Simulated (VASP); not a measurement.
# Ca2YAlC6N6 (Fm-3m) in VASP: notebook, part 3 of 3

VASP 6.6.1. The steps go on from the part before.

**6. Single point, PBE, collinear spin, ferromagnetic start**

INCAR reads:

```
PREC = Accurate ; ENCUT = 520
EDIFF = 1E-7 ; ISMEAR = 0
SIGMA = 0.1 ; LREAL = Auto
LASPH = T ; NELM = 150
ALGO = Normal ; ISIF = 2
LWAVE = F ; LCHARG = F
ISPIN = 2 ; MAGMOM = 0 0 0 0 1 1 1 1 1 1 1 1 1 1 1 1
LORBIT = 11 ; LMAXMIX = 4
GGA = PE ; NBANDS = 62
```

KPOINTS reads:

```
Automatic mesh
0
Gamma
  4 4 4
```

POSCAR reads:

```
Ca2YAlC6N6
1.0
    0.0000000000      5.2385000000      5.2385000000
    5.2385000000      0.0000000000      5.2385000000
    5.2385000000      5.2385000000      0.0000000000
Ca Y Al C N
2 1 1 6 6
Direct
    0.2500000000      0.2500000000      0.2500000000
    0.7500000000      0.7500000000      0.7500000000
    0.0000000000      0.0000000000      0.0000000000
    0.5000000000      0.5000000000      0.5000000000
    0.7989882600      0.2010117400      0.2010117400
    0.2010117400      0.7989882600      0.2010117400
    0.2010117400      0.2010117400      0.7989882600
    0.2010117400      0.7989882600      0.7989882600
    0.7989882600      0.2010117400      0.7989882600
    0.7989882600      0.7989882600      0.2010117400
    0.6873150700      0.3126849300      0.3126849300
    0.3126849300      0.6873150700      0.3126849300
    0.3126849300      0.3126849300      0.6873150700
    0.3126849300      0.6873150700      0.6873150700
    0.6873150700      0.3126849300      0.6873150700
    0.6873150700      0.6873150700      0.3126849300
```

Potentials or basis: VASP PAW PBE potentials, release 64 (Ca_sv, Y_sv, Al, C, N).

Launch:

```
> cat potpaw_PBE.64/Ca_sv/POTCAR potpaw_PBE.64/Y_sv/POTCAR potpaw_PBE.64/Al/POTCAR potpaw_PBE.64/C/POTCAR potpaw_PBE.64/N/POTCAR > POTCAR
> mpirun -np 1 vasp_std > vasp.out
```

OUTCAR:

```text
PREC = Accurate
   ENCUT = 520
   EDIFF = 1E-7
   ISMEAR = 0
   LREAL = Auto
   LASPH = T
   NELM = 150
   ISIF = 2
   ISPIN = 2
   LORBIT = 11
   GGA = PE

 ion  position               nearest neighbor table
   1  0.250  0.250  0.250-
   2  0.750  0.750  0.750-
   3  0.000  0.000  0.000-   5 2.11   6 2.11   7 2.11   8 2.11   9 2.11  10 2.11
   4  0.500  0.500  0.500-  11 1.96  12 1.96  13 1.96  14 1.96  15 1.96  16 1.96
   5  0.799  0.201  0.201-  11 1.17   3 2.11
   6  0.201  0.799  0.201-  12 1.17   3 2.11
   7  0.201  0.201  0.799-  13 1.17   3 2.11
   8  0.201  0.799  0.799-  14 1.17   3 2.11
   9  0.799  0.201  0.799-  15 1.17   3 2.11
  10  0.799  0.799  0.201-  16 1.17   3 2.11
  11  0.687  0.313  0.313-   5 1.17   4 1.96
  12  0.313  0.687  0.313-   6 1.17   4 1.96
  13  0.313  0.313  0.687-   7 1.17   4 1.96
  14  0.313  0.687  0.687-   8 1.17   4 1.96
  15  0.687  0.313  0.687-   9 1.17   4 1.96
  16  0.687  0.687  0.313-  10 1.17   4 1.96

  LATTYP: Found a face centered cubic cell.
 ALAT       =    10.4770000000

  Lattice vectors:

 A1 = (   0.0000000000,   5.2385000000,   5.2385000000)
 A2 = (   5.2385000000,   0.0000000000,   5.2385000000)
 A3 = (   5.2385000000,   5.2385000000,   0.0000000000)

Analysis of symmetry for initial positions (statically):
=====================================================================
 Subroutine PRICEL returns:
 Original cell was already a primitive cell.

 Routine SETGRP: Setting up the symmetry group for a
 face centered cubic supercell.

 Subroutine GETGRP returns: Found 48 space group operations
 (whereof 48 operations were pure point group operations)
 out of a pool of 48 trial point group operations.

The static configuration has the point symmetry O_h .

Analysis of symmetry for dynamics (positions and initial velocities):
=====================================================================
 Subroutine PRICEL returns:
 Original cell was already a primitive cell.

 Routine SETGRP: Setting up the symmetry group for a
 face centered cubic supercell.

 Subroutine GETGRP returns: Found 48 space group operations
 (whereof 48 operations were pure point group operations)
 out of a pool of 48 trial point group operations.

The dynamic configuration has the point symmetry O_h .

Analysis of structural, dynamic, and magnetic symmetry:
=====================================================================
 Subroutine PRICEL returns:
 Original cell was already a primitive cell.

 Routine SETGRP: Setting up the symmetry group for a
 face centered cubic supercell.

 Subroutine GETGRP returns: Found 48 space group operations
 (whereof 48 operations were pure point group operations)
 out of a pool of 48 trial point group operations.

The overall configuration has the point symmetry O_h .

 Subroutine INISYM returns: Found 48 space group operations
 (whereof 48 operations are pure point group operations),
 and found     1 'primitive' translations

[... 116 lines left out ...]
   NELECT =      88.0000    total number of electrons
   NUPDOWN=      -1.0000    fix difference up-down
   EMIN   =  10.00;   EMAX   =-10.00  energy-range for DOS
   EFERMI =   0.00;   METHOD = LEGACY
   ISMEAR =     0;   SIGMA  =   0.10  broadening in eV -4-tet -1-fermi 0-gaus
   EFERMI_NEDOS =   21; number of points for ismear=-14 and -15
   IALGO  =     38    algorithm
   IMIX   =      4    mixing-type and parameters
     AMIX     =   0.40;   BMIX     =  1.00
     AMIX_MAG =   1.60;   BMIX_MAG =  1.00
  volume/ion in A,a.u.               =      17.97       121.26
  Fermi-wavevector in a.u.,A,eV,Ry     =   1.103279  2.084895 16.561352  1.217225
  Thomas-Fermi vector in A             =   2.239735
   LORBIT       =     11    0 simple, 1 ext, 2 COOP (PROOUT), +10 PAW based schemes
   GGA     = PE    functional components
   LHFCALC =     F    Hartree Fock is set to
   AEXX    =    0.0000 exact exchange contribution
   IVDW    =     0    specifies the selected vdW correction
   LEPSILON=     F    determine dielectric tensor
   LRPA    =     F    only Hartree local field effects (RPA)
 spin polarized calculation
 Gauss-broadening in eV      SIGMA  =   0.10
  energy-cutoff  :      520.00
  volume of cell :      287.51
 maximum number of plane-waves:      7799
   NGX = 27   NGY = 27   NGZ = 27

 number of electron      88.0000009 magnetization       0.0025862

 number of electron      88.0000009 magnetization      -0.0001466

 Free energy of the ion-electron system (eV)
  ---------------------------------------------------
  ext. energy  EPLUGINS =         0.00000000
  ---------------------------------------------------
  free energy    TOTEN  =      -113.02439066 eV

  energy without entropy =     -112.98054005  energy(sigma->0) =     -113.00246535

 E-fermi :   3.1196     XC(G=0):  -8.2577

 val. band max:        3.1082310085   @ k =  -0.2500   0.2500   0.0000
 cond. band min:       3.2030997447   @ k =   0.5000   0.0000   0.0000
 fundamental gap:      0.0948687363
 Fermi energy:         3.1195716556

 spin component 1

 k-point     1 :       0.0000    0.0000    0.0000
  band No.  band energies     occupation
      1     -41.5565      1.00000
      2     -41.5564      1.00000
      3     -36.5780      1.00000
      4     -22.4844      1.00000
      5     -22.4844      1.00000
      6     -22.4844      1.00000
[... 461 lines left out ...]
     55       4.2965      0.00000
     56       4.2965      0.00000
 Fermi energy:         3.1195716556

 spin component 2

 k-point     1 :       0.0000    0.0000    0.0000
  band No.  band energies     occupation
      1     -41.5565      1.00000
      2     -41.5564      1.00000
      3     -36.5781      1.00000
      4     -22.4844      1.00000
      5     -22.4844      1.00000
      6     -22.4844      1.00000
[... 461 lines left out ...]
     55       4.2965      0.00000
     56       4.2965      0.00000
 [bands above 56 left out]

------------------------ aborting loop because EDIFF is reached ----------------------------------------

  FORCE on cell =-STRESS in cart. coord.  units (eV):
  Direction    XX          YY          ZZ          XY          YZ          ZX
  --------------------------------------------------------------------------------------
  -------------------------------------------------------------------------------------
  Total       24.2053576     24.2053576     24.2053576     -0.0000000      0.0000000     -0.0000000
  in kB      134.8873570    134.8873570    134.8873570     -0.0000000      0.0000000     -0.0000000
  external PRESSURE =     134.8873570 kB  Pullay stress =       0.0000000 kB

 VOLUME and BASIS-vectors are now :
 -----------------------------------------------------------------------------
  energy-cutoff  :      520.00
  volume of cell :      287.51
      direct lattice vectors                 reciprocal lattice vectors
     0.000000000  5.238500000  5.238500000    -0.095447170  0.095447170  0.095447170
     5.238500000  0.000000000  5.238500000     0.095447170 -0.095447170  0.095447170
     5.238500000  5.238500000  0.000000000     0.095447170  0.095447170 -0.095447170

 POSITION                                       TOTAL-FORCE (eV/Angst)
 -----------------------------------------------------------------------------------
      2.61925      2.61925      2.61925        -0.000000     -0.000000      0.000000
      7.85775      7.85775      7.85775         0.000000     -0.000000     -0.000000
      0.00000      0.00000      0.00000        -0.000000     -0.000000     -0.000000
      5.23850      5.23850      5.23850         0.000000     -0.000000      0.000000
      2.10600      5.23850      5.23850         2.064959     -0.000000      0.000000
      5.23850      2.10600      5.23850         0.000000      2.064959      0.000000
[... 8 lines left out ...]
      5.23850      7.20100      5.23850         0.000000     -3.558655      0.000000
      5.23850      5.23850      7.20100         0.000000     -0.000000     -3.558655
 -----------------------------------------------------------------------------------
    total drift:                                0.000000      0.000000      0.000000

  FREE ENERGIE OF THE ION-ELECTRON SYSTEM (eV)
  ---------------------------------------------------
  free  energy   TOTEN  =      -113.0243906575 eV

  energy  without entropy=     -112.9805400522  energy(sigma->0) =     -113.00246535

 total charge

# of ion       s       p       d       f       tot
--------------------------------------------------
    1        2.041   5.803   0.129   0.000   7.973
    2        2.041   5.803   0.129   0.000   7.973
    3        2.317   7.268   1.952   0.217  11.755
    4        0.284   0.385   0.000   0.000   0.669
    5        0.992   1.635   0.000   0.000   2.627
    6        0.992   1.635   0.000   0.000   2.627
[... 8 lines left out ...]
   15        1.310   2.642   0.000   0.000   3.952
   16        1.310   2.642   0.000   0.000   3.952
--------------------------------------------------
tot         20.497  44.919   2.211   0.217  67.844

 magnetization (x)

# of ion       s       p       d       f       tot
--------------------------------------------------
    1        0.000  -0.000   0.000   0.000   0.000
    2        0.000  -0.000   0.000   0.000   0.000
    3       -0.000  -0.000  -0.000   0.000  -0.000
    4        0.000  -0.000   0.000   0.000  -0.000
    5        0.000  -0.000   0.000   0.000  -0.000
    6        0.000  -0.000   0.000   0.000  -0.000
[... 8 lines left out ...]
   15        0.000  -0.000   0.000   0.000  -0.000
   16        0.000  -0.000   0.000   0.000  -0.000
--------------------------------------------------
tot          0.000  -0.000  -0.000   0.000  -0.000
```

Run time: 13 min. Hardware: 1 thread of Intel Xeon Platinum 8488C (Sapphire Rapids), shared host; peak memory 0.67 GiB.

Results:

```yaml
Free_energy: -113.0244 eV
Pressure: 13.5 GPa
Largest_force: 3.559 eV/Å
Band_gap_on_the_k_mesh: zero (filled and empty bands overlap)
Net_moment: 0.00 μB per cell
Valence_electrons_inside_the_program's_atomic_spheres: Ca 7.97; Y 11.76; Al 0.67; C 2.63; N 3.95
```

Forces in eV/Å, atoms in the order of the input:
```
Ca   0.000  0.000  0.000
Ca   0.000  0.000  0.000
Y    0.000  0.000  0.000
Al   0.000  0.000  0.000
C    2.065  0.000  0.000
C    0.000  2.065  0.000
C    0.000  0.000  2.065
C   -2.065  0.000  0.000
C    0.000 -2.065  0.000
C    0.000  0.000 -2.065
N    3.559  0.000  0.000
N    0.000  3.559  0.000
N    0.000  0.000  3.559
N   -3.559  0.000  0.000
N    0.000 -3.559  0.000
N    0.000  0.000 -3.559
```

Caveat: the cell stands under pressure; forces of over 1 eV/Å act on the atoms, so gaps and moduli don't describe the material at rest.

**7. Summary**

| task | spin | cell | k mesh | cutoff (eV) | gap on the mesh (eV) | pressure (GPa) | largest force (eV/Å) |
| --- | --- | --- | --- | --- | --- | --- | --- |
| single point | off | a = 7.408 Å, angles 60.0°, 16 atoms, atomic positions A | 4 × 4 × 4 | 520 | none | 13.5 | 3.56 |
| single point | off | a = 7.931 Å, angles 60.0°, 16 atoms, atomic positions B | 4 × 4 × 4 | 520 | none | 0.3 | 0.40 |
| single point | off | a = 7.930 Å, angles 60.0°, 16 atoms, atomic positions C | 6 × 6 × 6 | 520 | none | 0.2 | 0.38 |
| relaxation of cell and atoms | off | relaxed from a = 7.408 Å, angles 60.0°, 16 atoms, atomic positions A | 4 × 4 × 4 | 600 | none | -0.1 | 0.02 |
| single point | collinear, ferromagnetic start | a = 7.408 Å, angles 60.0°, 16 atoms, atomic positions A | 4 × 4 × 4 | 520 | none | 13.5 | 3.56 |

Alike in all rows: level PBE; potentials or basis VASP PAW PBE potentials, release 64 (Ca_sv, Y_sv, Al, C, N); smearing gaussian 0.1 eV.

Caveats: the cell stands under pressure (at least some runs); forces of over 1 eV/Å act on the atoms, so gaps and moduli don't describe the material at rest (at least some runs).

Absolute energies hang on the potentials; compare differences alone.

The gap in the log of VASP goes by the Fermi energy; the results here count the filled bands.